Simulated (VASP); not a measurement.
Au3Cl2, 5 atoms in the cell. Symmetry: P-3m1, No. 164, trigonal system. Conventional cell: a = 3.810 Å, b = 3.810 Å, c = 9.324 Å, α = 90.00°, β = 90.00°, γ = 120.00°. Within 3.6 Å of Au (site symmetry -3m) lie 6 Au at 2.71 Å. Within 3.5 Å of Au (site symmetry 3m) lie 3 Cl at 2.63 Å and 3 Au at 2.71 Å. Cl (site symmetry 3m) has 3 Au at 2.63 Å within 3.5 Å. 

```yaml
Program: VASP 6.6.1
Task: relaxation of cell and atoms
Functional: PBE
Potentials_or_basis: VASP PAW PBE potentials, release 64 (Au, Cl)
Cutoff: 600 eV
k_mesh: 12 × 12 × 4
Occupations: gaussian, width 0.1 eV
Spin: no spin polarisation
Dipole_correction: no
Further_INCAR_settings: ALGO = Normal; EDIFF = 1e-06; IBRION = 2; EDIFFG = -0.01; NSW = 100; ISIF = 3
```

Potentials or basis: VASP PAW PBE potentials, release 64 (Au, Cl).

Launch:

```console
$ cat potpaw_PBE.64/Au/POTCAR potpaw_PBE.64/Cl/POTCAR > POTCAR
$ mpirun -np 1 vasp_std > vasp.out
```

Hardware: 1 thread of Oxide Virtual Turin-like Processor (shared host).

Task: How long does it take, and how much memory?

Result: Wall time 60 min on 1 thread of Oxide Virtual Turin-like Processor, on a shared host, peak memory 0.41 GiB. Counts: scf iterations 193, k points 69, ion steps 29.
